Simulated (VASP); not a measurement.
# Zn4Se3S in VASP: notebook, part 2 of 2

VASP 6.6.1. Earlier steps stand in the parts before.

## 3. Single point, PBE

The input, INCAR:

```
SYSTEM = Zn4Se3S
PREC = Accurate
ENCUT = 520
EDIFF = 1E-6
ISMEAR = 0
SIGMA = 0.02
LREAL = .False.
LASPH = .True.
NELM = 60
ALGO = Normal
ISIF = 2
LWAVE = .False.
LCHARG = .True.
GGA = PE
LELF = .True.
LVHAR = .True.
NBANDS = 46
```

The input, KPOINTS:

```
regular mesh
0
Gamma
  8 8 4
  0 0 0
```

The input, POSCAR:

```
Zn4Se3S
1.0
    4.0030812000      0.0000000000      0.0000000000
    0.0000000000      4.0030812000      0.0000000000
    0.0000000000      0.0000000000     11.3161736000
Zn Se S
4 3 1
Direct
    0.5000000000      0.0000000000      0.8848430000
    0.0000000000      0.5000000000      0.1151570000
    0.5000000000      0.0000000000      0.3715650000
    0.0000000000      0.5000000000      0.6284350000
    0.5000000000      0.5000000000      0.2434210000
    0.0000000000      0.0000000000      0.5000000000
    0.5000000000      0.5000000000      0.7565790000
    0.0000000000      0.0000000000      0.0000000000
```

Potentials or basis: VASP PAW PBE potentials, release 64 (Zn, Se, S).

Command:

```bash
$ cat potpaw_PBE.64/Zn/POTCAR potpaw_PBE.64/Se/POTCAR potpaw_PBE.64/S/POTCAR > POTCAR
$ mpirun -np 1 vasp_std > vasp.out
```

OUTCAR:

```text
SYSTEM = Zn4Se3S
   PREC = Accurate
   ENCUT = 520
   EDIFF = 1E-6
   ISMEAR = 0
   LREAL = .False.
   LASPH = .True.
   NELM = 60
   ISIF = 2
   GGA = PE

 ion  position               nearest neighbor table
   1  0.500  0.000  0.885-   8 2.39   8 2.39   7 2.47   7 2.47
   2  0.000  0.500  0.115-   8 2.39   8 2.39   5 2.47   5 2.47
   3  0.500  0.000  0.372-   5 2.47   5 2.47   6 2.47   6 2.47
   4  0.000  0.500  0.628-   7 2.47   7 2.47   6 2.47   6 2.47
   5  0.500  0.500  0.243-   3 2.47   3 2.47   2 2.47   2 2.47
   6  0.000  0.000  0.500-   3 2.47   4 2.47   4 2.47   3 2.47
   7  0.500  0.500  0.757-   4 2.47   4 2.47   1 2.47   1 2.47
   8  0.000  0.000  0.000-   1 2.39   1 2.39   2 2.39   2 2.39

  LATTYP: Found a simple tetragonal cell.
 ALAT       =     4.0030812000
 C/A-ratio  =     2.8268658652

  Lattice vectors:

 A1 = (   4.0030812000,   0.0000000000,   0.0000000000)
 A2 = (   0.0000000000,   4.0030812000,   0.0000000000)
 A3 = (   0.0000000000,   0.0000000000,  11.3161736000)

Analysis of symmetry for initial positions (statically):
=====================================================================
 Subroutine PRICEL returns:
 Original cell was already a primitive cell.

 Routine SETGRP: Setting up the symmetry group for a
 simple tetragonal supercell.

 Subroutine GETGRP returns: Found  8 space group operations
 (whereof  8 operations were pure point group operations)
 out of a pool of 16 trial point group operations.

The static configuration has the point symmetry D_2d.

Analysis of symmetry for dynamics (positions and initial velocities):
=====================================================================
 Subroutine PRICEL returns:
 Original cell was already a primitive cell.

 Routine SETGRP: Setting up the symmetry group for a
 simple tetragonal supercell.

 Subroutine GETGRP returns: Found  8 space group operations
 (whereof  8 operations were pure point group operations)
 out of a pool of 16 trial point group operations.

The dynamic configuration has the point symmetry D_2d.

 Subroutine INISYM returns: Found  8 space group operations
 (whereof  8 operations are pure point group operations),
 and found     1 'primitive' translations

----------------------------------------------------------------------------------------

                                     Primitive cell

  volume of cell :     181.3378

  direct lattice vectors                    reciprocal lattice vectors
     4.003081200  0.000000000  0.000000000     0.249807573  0.000000000  0.000000000
     0.000000000  4.003081200  0.000000000     0.000000000  0.249807573  0.000000000
     0.000000000  0.000000000 11.316173600     0.000000000  0.000000000  0.088369093

  length of vectors
     4.003081200  4.003081200 11.316173600     0.249807573  0.249807573  0.088369093

  position of ions in fractional coordinates (direct lattice)
     0.500000000  0.000000000  0.884843000
     0.000000000  0.500000000  0.115157000
     0.500000000  0.000000000  0.371565000
     0.000000000  0.500000000  0.628435000
     0.500000000  0.500000000  0.243421000
     0.000000000  0.000000000  0.500000000
     0.500000000  0.500000000  0.756579000
[... 45 lines left out ...]
  0.500000  0.000000  0.000000      2.000000
  0.125000  0.125000  0.000000      4.000000
[... 16 lines left out ...]
  0.375000  0.125000  0.250000     16.000000
  0.500000  0.125000  0.250000      8.000000
 [... further k-points ...]
   k-points           NKPTS =     45   k-points in BZ     NKDIM =     45   number of bands    NBANDS=     46
   number of dos      NEDOS =    301   number of ions     NIONS =      8
   total plane-waves  NPLWV =  75600
   dimension x,y,z NGX =    30 NGY =   30 NGZ =   84
   dimension x,y,z NGXF=    60 NGYF=   60 NGZF=  168
   ions per type =               4   3   1
   NGX,Y,Z   is equivalent  to a cutoff of  12.46, 12.46, 12.34 a.u.
   NGXF,Y,Z  is equivalent  to a cutoff of  24.92, 24.92, 24.68 a.u.
 SYSTEM =  Zn4Se3S
   PREC   = accura    normal or accurate (medium, high low for compatibility)
   ISTART =      0    job   : 0-new  1-cont  2-samecut
   ICHARG =      2    charge: 1-file 2-atom 10-const
   ISPIN  =      1    spin polarized calculation?
   LNONCOLLINEAR =      F non collinear calculations
   LSORBIT =      F    spin-orbit coupling
   LASPH  =      T    aspherical Exc in radial PAW
   ENCUT  =  520.0 eV  38.22 Ry    6.18 a.u.   7.44  7.44 21.04*2*pi/ulx,y,z
   NELM   =     60;   NELMIN=  2; NELMDL= -5     # of ELM steps
   EDIFF  = 0.1E-05   stopping-criterion for ELM
   LREAL  =      F    real-space projection
   EDIFFG = 0.1E-04   stopping-criterion for IOM
   NSW    =      0    number of steps for IOM
   IBRION =     -1    ionic relax: 0-MD 1-quasi-New 2-CG
   NFREE  =      0    steps in history (QN), initial steepest desc. (CG)
   ISIF   =      2    stress and relaxation
   ISYM   =      2    0-nonsym 1-usesym 2-fastsym
   POTIM  = 0.5000    time-step for ionic-motion
   TEBEG  =    0.0;   TEEND  =   0.0 temperature during run
   PSTRESS=    0.0 pullay stress
   NELECT =      72.0000    total number of electrons
   NUPDOWN=      -1.0000    fix difference up-down
   EMIN   =  10.00;   EMAX   =-10.00  energy-range for DOS
   EFERMI =   0.00;   METHOD = LEGACY
   ISMEAR =     0;   SIGMA  =   0.02  broadening in eV -4-tet -1-fermi 0-gaus
   EFERMI_NEDOS =   21; number of points for ismear=-14 and -15
   IALGO  =     38    algorithm
   IMIX   =      4    mixing-type and parameters
     AMIX     =   0.40;   BMIX     =  1.00
     AMIX_MAG =   1.60;   BMIX_MAG =  1.00
  volume/ion in A,a.u.               =      22.67       152.97
  Fermi-wavevector in a.u.,A,eV,Ry     =   1.203251  2.273815 19.698688  1.447813
  Thomas-Fermi vector in A             =   2.339010
   LORBIT       =      0    0 simple, 1 ext, 2 COOP (PROOUT), +10 PAW based schemes
   GGA     = PE    functional components
   LHFCALC =     F    Hartree Fock is set to
   AEXX    =    0.0000 exact exchange contribution
   IVDW    =     0    specifies the selected vdW correction
   LEPSILON=     F    determine dielectric tensor
   LRPA    =     F    only Hartree local field effects (RPA)
 non-spin polarized calculation
 Gauss-broadening in eV      SIGMA  =   0.02
  energy-cutoff  :      520.00
  volume of cell :      181.34
 maximum number of plane-waves:      4963
 NGX is ok and might be reduce to    30

 number of electron      72.0000068 magnetization

 Free energy of the ion-electron system (eV)
  ---------------------------------------------------
  ext. energy  EPLUGINS =         0.00000000
  ---------------------------------------------------
  free energy    TOTEN  =       -24.89569510 eV

  energy without entropy =      -24.89569510  energy(sigma->0) =      -24.89569510

 E-fermi :   1.6263     XC(G=0):  -9.2569

 val. band max:        1.4996759313   @ k =   0.0000   0.0000   0.0000
 cond. band min:       2.8023087362   @ k =   0.0000   0.0000   0.0000
 fundamental gap:      1.3026328049
 Fermi energy:         1.6263470015

 k-point     1 :       0.0000    0.0000    0.0000
  band No.  band energies     occupation
      1     -11.5692      2.00000
      2     -11.0953      2.00000
      3     -11.0949      2.00000
      4     -10.5378      2.00000
      5      -4.9754      2.00000
      6      -4.9450      2.00000
[... 1165 lines left out ...]
     45       8.2345      0.00000
     46       8.2382      0.00000

 [... further k-points ...]

------------------------ aborting loop because EDIFF is reached ----------------------------------------

  FORCE on cell =-STRESS in cart. coord.  units (eV):
  Direction    XX          YY          ZZ          XY          YZ          ZX
  --------------------------------------------------------------------------------------
  -------------------------------------------------------------------------------------
  Total        0.2412194      0.2412194      0.2459032      0.0000000      0.0000000      0.0000000
  in kB        2.1312504      2.1312504      2.1726333      0.0000000      0.0000000      0.0000000
  external PRESSURE =       2.1450447 kB  Pullay stress =       0.0000000 kB

 VOLUME and BASIS-vectors are now :
 -----------------------------------------------------------------------------
  energy-cutoff  :      520.00
  volume of cell :      181.34
      direct lattice vectors                 reciprocal lattice vectors
     4.003081200  0.000000000  0.000000000     0.249807573  0.000000000  0.000000000
     0.000000000  4.003081200  0.000000000     0.000000000  0.249807573  0.000000000
     0.000000000  0.000000000 11.316173600     0.000000000  0.000000000  0.088369093

 POSITION                                       TOTAL-FORCE (eV/Angst)
 -----------------------------------------------------------------------------------
      2.00154      0.00000     10.01304         0.000000      0.000000      0.005426
      0.00000      2.00154      1.30314        -0.000000     -0.000000     -0.005426
      2.00154      0.00000      4.20469         0.000000      0.000000     -0.001266
      0.00000      2.00154      7.11148        -0.000000      0.000000      0.001266
      2.00154      2.00154      2.75459         0.000000     -0.000000     -0.001609
      0.00000      0.00000      5.65809         0.000000      0.000000      0.000000
      2.00154      2.00154      8.56158         0.000000     -0.000000      0.001609
      0.00000      0.00000      0.00000         0.000000      0.000000      0.000000
 -----------------------------------------------------------------------------------
    total drift:                                0.000000      0.000000     -0.000000

  FREE ENERGIE OF THE ION-ELECTRON SYSTEM (eV)
  ---------------------------------------------------
  free  energy   TOTEN  =       -24.8956951025 eV

  energy  without entropy=      -24.8956951025  energy(sigma->0) =      -24.89569510
```

It took 2.9 min on 1 thread of Intel Xeon 6975P-C (Granite Rapids), shared host; peak memory 0.45 GiB.

Results:

```yaml
Free_energy: -24.8957 eV
Pressure: 0.2 GPa
Largest_force: 0.005 eV/Å
Band_gap_on_the_k_mesh: 1.30 eV
```

Forces on the atoms (eV/Å):
```
Zn   0.000  0.000  0.005
Zn   0.000  0.000 -0.005
Zn   0.000  0.000 -0.001
Zn   0.000  0.000  0.001
Se   0.000  0.000 -0.002
Se   0.000  0.000  0.000
Se   0.000  0.000  0.002
S    0.000  0.000  0.000
```

Levels at points of the mesh, in eV from the valence-band top:
```csv
k point,band 32,band 33,band 34,band 35,band 36,band 37,band 38,band 39,band 40,band 41
"(0.00, 0.00, 0.00)",-1.06,-1.06,-0.05,0.00,0.00,1.30,3.12,3.47,3.90,3.99
"(0.50, 0.00, 0.00)",-0.89,-0.85,-0.73,-0.70,-0.69,2.55,2.69,4.07,4.28,6.16
"(0.50, 0.50, 0.00)",-2.54,-2.16,-2.11,-2.11,-2.02,3.00,3.22,3.56,3.56,5.47
"(0.00, 0.00, 0.50)",-1.27,-0.52,-0.52,-0.29,-0.29,2.61,2.70,3.36,3.37,3.75
"(0.50, 0.00, 0.50)",-1.57,-1.40,-0.72,-0.71,-0.70,3.25,3.40,3.41,3.54,5.94
"(0.50, 0.50, 0.50)",-2.36,-2.36,-2.35,-2.27,-2.25,3.86,3.91,3.96,4.17,4.24
```
